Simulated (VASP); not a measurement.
Wanted: the native input for a VASP 6.6.1 run.

```
Task                   : single point
Functional             : LDA
Potentials or basis    : VASP PAW LDA potentials, release 64 (Ir)
Cutoff                 : 520 eV
k mesh                 : 18 × 18 × 10
Occupations            : gaussian, width 0.15 eV
Spin                   : no spin polarisation
Dipole correction      : no
Further INCAR settings : ALGO = Normal; EDIFF = 1e-06; NBANDS = 16
```

The structure of Ir lies in POSCAR:

```
Ir
1.0
    2.6241000000      0.0000000000      0.0000000000
   -1.3120500000      2.2725372621      0.0000000000
    0.0000000000      0.0000000000      4.1523000000
Ir
2
Direct
    0.6666666667      0.3333333333      0.7500000000
    0.3333333333      0.6666666667      0.2500000000
```

This isn't the form of Ir at room conditions, which is fcc.

The input as run:

INCAR

```
SYSTEM = Ir
  ALGO = Normal
  EDIFF = 1E-6
  ENCUT = 520
  GGA = CA
  ISIF = 2
  ISMEAR = 0
  LASPH = .True.
  LCHARG = .False.
  LREAL = .False.
  LWAVE = .False.
  NBANDS = 16
  NELM = 80
  PREC = Accurate
  SIGMA = 0.15
```

KPOINTS

```
k-points
0
Gamma
  18 18 10
  0 0 0
```

Potentials or basis: VASP PAW LDA potentials, release 64 (Ir).

The run is started by

```bash
$ cat potpaw_LDA.64/Ir/POTCAR > POTCAR
$ mpirun -np 1 vasp_std > vasp.out
```

Results of the run:

```json
{
 "Pressure": "67.1 GPa",
 "Band gap on the k mesh": "zero (bands 9 and 10 overlap by 4.25 eV)"
}
```

Caveat: the stress differs along the axes, from 61 to 80 GPa; spin-orbit coupling is left out, which moves the levels of the heavy elements.

It took 27 s on 1 thread of Intel(R) Xeon(R) 6975P-C (Granite Rapids) (shared host), peak memory 0.18 GiB.
